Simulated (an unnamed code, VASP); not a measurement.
Two plane-wave programs on Fe

File INCAR:

```
PREC     = Accurate       # precision mode
ENCUT    = 600            # plane-wave cutoff, eV
EDIFF    = 1E-7           # SCF threshold, eV
ISMEAR   = 0              # smearing method
SIGMA    = 0.1            # smearing width, eV
LREAL    = F              # projectors in reciprocal space
LASPH    = T              # aspherical terms in the spheres
NELM     = 150            # most SCF steps
ALGO     = Normal         # electronic algorithm
ISIF     = 3              # what is computed and relaxed
LWAVE    = F              # write WAVECAR
LCHARG   = F              # write CHGCAR
ISPIN    = 2              # spin polarisation
MAGMOM   = 2.37           # initial moments
LORBIT   = 11             # projections on sites
LMAXMIX  = 4              # l up to which the mixer works
GGA      = PS             # functional
IBRION   = 2              # ionic algorithm
NSW      = 100            # ionic steps
EDIFFG   = -0.005         # ionic threshold
```

KPOINTS

```
regular mesh
0
Gamma
  20 20 20
```

File POSCAR:

```
Fe
1.0
   -1.3945703947      1.3945703947      1.3945703947
    1.3945703947     -1.3945703947      1.3945703947
    1.3945703947      1.3945703947     -1.3945703947
Fe
1
Direct
    0.0000000000      0.0000000000      0.0000000000
```

Input for the unnamed code:

```yaml
crystal:
  lattice:
    - [-1.3945704072, 1.3945704072, 1.3945704072]
    - [1.3945704072, -1.3945704072, 1.3945704072]
    - [1.3945704072, 1.3945704072, -1.3945704072]
  atoms:
    - { symbol: Fe, position: [0.0, 0.0, 0.0], spin: 2.37 }
basis:
  ecutwfc: 420
kpoints:
  mp_grid: { grid: [20, 20, 20] }
hamiltonian:
  xc: pbesol
scf:
  occupations: { method: gaussian, width: 0.1 }
output:
  forces: true
  stress: true
  eigenvalues: true
  populations: true
magnetization:
  spin_polarized: true
relax:
  adjacent_minimum: "off"
  f_tol: 0.005
  max_steps: 80
  cell: { stress_tol: 0.05 }
```

Alike in both runs: task relaxation of cell and atoms; functional PBEsol; k mesh 20 × 20 × 20; occupations gaussian, width 0.1 eV; collinear spin.

```csv
,VASP,unnamed code
version,VASP 6.6.1,unnamed code
potentials or method,"VASP PAW PBE potentials, release 64 (Fe)","scalar-relativistic, plane waves, PAW"
plane-wave cutoff (eV),600,420
valence electrons in the cell,8,16
```

VASP gave:

* gap on the k mesh at the Fermi level, each at its own relaxed structure (eV): none
* net moment per atom (μB): 2.09
* size of the moment on the site where the two differ most (μB): 2.07
* relaxed volume (Å³/atom): 10.80
* relaxed length of the cell vector where the two differ most in proportion (Å): 2.412

Question: Which values does the unnamed code return?

Answer: gap on the k mesh at the Fermi level, each at its own relaxed structure (eV): none; net moment per atom (μB): 2.08; size of the moment on the site where the two differ most (μB): 2.11; relaxed volume (Å³/atom): 10.81; relaxed length of the cell vector where the two differ most in proportion (Å): 2.413.

VASP's potentials were made for PBE, not for PBEsol. Site moments also hang on the region over which each program counts them. A gap of «none» marks a metal or a gap that the smearing closes. VASP's potentials hold 8 valence electrons a cell and the unnamed code's 16, so a difference there can come from the potentials and not from the codes.

Run times:

- unnamed code: 48 s of wall time on 1 thread (processor not recorded), started by `dft run input.yaml --threads 1 --pin off --max-ram 1331MiB --backend cpu --events-out ev --progress --plain --runs-dir out`.

Each run was timed once on a host shared with other jobs, which can slow it. The unnamed code's time covers its whole relaxation, of 4 steps. The unnamed code was a development build. These times show the scale of the cost.
